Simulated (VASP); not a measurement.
LiNbO3, 20 atoms in the cell. It takes space group R-3 (No. 148, trigonal). Conventional cell: a = 5.146 Å, b = 5.146 Å, c = 41.219 Å, α = 90.00°, β = 90.00°, γ = 120.00°. Within 2.8 Å of Li (site symmetry 3) lie 6 O at 2.10 to 2.19 Å. Li (site symmetry 3) has 6 O at 2.10 to 2.19 Å within 2.8 Å. Within 2.5 Å of Nb (site symmetry 3) lie 6 O at 1.88 to 2.10 Å. Within 2.5 Å of Nb (site symmetry 3) lie 3 O at 1.88 Å. O (site symmetry 1) has 1 Nb at 1.88 Å and 2 Li at 2.10 to 2.19 Å within 2.5 Å. O (site symmetry 1) has 2 Nb at 1.88 to 2.10 Å and 2 Li at 2.10 to 2.19 Å and 3 O at 2.58 to 2.70 Å within 2.7 Å.  This cell differs from its parent crystal: the distance across one plane changed.

* Program: VASP 6.6.1
* Task: single point
* Functional: LDA
* Potentials or basis: VASP PAW LDA potentials, release 64 (Li_sv, Nb_sv, O)
* Cutoff: 520 eV
* k mesh: 5 × 5 × 3
* Occupations: gaussian, width 0.05 eV
* Spin: no spin polarisation
* Dipole correction: no
* Further INCAR settings: LREAL = Auto; ALGO = Normal; EDIFF = 1e-06; NBANDS = 84; ISYM = 0

Potentials or basis: VASP PAW LDA potentials, release 64 (Li_sv, Nb_sv, O).

Command:

```bash
$ cat potpaw_LDA.64/Li_sv/POTCAR potpaw_LDA.64/Nb_sv/POTCAR potpaw_LDA.64/O/POTCAR > POTCAR
$ mpirun -np 1 vasp_std > vasp.out
```

Hardware: 1 thread of Oxide Virtual Turin-like Processor, on a shared host.

**Question.** Estimate the wall time of this run.

**Answer.** Run time: 34 min on 1 thread of Oxide Virtual Turin-like Processor, with other jobs on the host, peak memory 0.7 GiB. Counts: scf iterations 20, k points 38.
